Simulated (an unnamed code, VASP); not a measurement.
# One calculation of Cu, two programs

```
Cu
1.0
     2.48061    0.00000    0.00000
    -1.24031    2.14828    0.00000
     0.00000    0.00000    8.16240
Cu
4
Direct
  0.00000 0.00000 0.00000
  0.33333 0.66667 0.25000
  0.00000 0.00000 0.50000
  0.66667 0.33333 0.75000
```

Alike in both runs: functional LDA; k mesh 11 × 11 × 3; occupations fermi-dirac, width 0.05 eV; no spin polarisation.

The unnamed code relaxed the structure, and its values are those at the end. VASP's run is a single point on that final structure, the one shown.

|  | VASP | unnamed code |
| --- | --- | --- |
| version | VASP 6.6.1 | unnamed code |
| potentials or method | VASP PAW LDA potentials, release 64 (Cu), cutoff 520 eV | plane waves, PAW |
| valence electrons in the cell | 44 | 76 |

VASP gave:

| Item | Value |
| --- | --- |
| pressure (GPa) | 1.0 |

**Question.** Which values does the unnamed code return?

**Answer.** Pressure (GPa): 0.0.

LDA's correlation is that of Perdew and Zunger in VASP and of Perdew and Wang (1992) in the unnamed code. VASP's potentials hold 44 valence electrons a cell and the unnamed code's 76, so a difference there can come from the potentials and not from the codes.
